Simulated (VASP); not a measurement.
## GaP: single point with PBEsol

The system is GaP.

```
Ga P
1.0
     1.91506    1.10566    6.35775
    -1.91506    1.10566    6.35775
     0.00000   -2.21133    6.35775
Ga P
2 2
Direct
  0.43579 0.43579 0.43579
  0.56421 0.56421 0.56421
  0.05781 0.05781 0.05781
  0.94219 0.94219 0.94219
```

* Program: VASP 6.6.1
* Task: single point
* Functional: PBEsol
* Potentials or basis: VASP PAW PBE potentials, release 64 (Ga_d, P)
* Cutoff: 500 eV
* k mesh: 12 × 12 × 12
* Occupations: gaussian, width 0.02 eV
* Spin: no spin polarisation

```yaml
Pressure: -0.1 GPa
Largest_force: 0.012 eV/Å
Band_gap_on_the_k_mesh: 0.69 eV (least direct gap 1.15 eV)
```

Forces in eV/Å, atoms in the order of the input:
```
Ga   0.000  0.000  0.005
Ga   0.000  0.000 -0.005
P    0.000  0.000 -0.012
P    0.000  0.000  0.012
```

Levels at points of the mesh, in eV from the valence-band top:
```tsv
k point	band 15	band 16	band 17	band 18	band 19	band 20	band 21	band 22
(0.00, 0.00, 0.00)	-1.82	-0.24	0.00	0.00	1.15	1.75	2.72	3.64
(0.50, 0.00, 0.00)	-4.64	-2.92	-2.82	-1.86	1.53	2.59	3.61	4.41
(0.50, 0.50, 0.00)	-3.93	-3.22	-1.28	-0.57	0.69	1.34	1.55	3.94
(0.50, 0.50, 0.50)	-1.72	-1.72	-0.27	-0.27	1.18	2.44	3.82	3.82
```

Run time: 15 min on 1 thread of Oxide Virtual Turin-like Processor, with other jobs on the host, peak memory 0.53 GiB.

Caveat: semilocal functionals underestimate gaps, and a narrow one can read as zero; the PAW data sets were made with another functional, which shifts forces and pressure a little. A k mesh can miss the band edges.
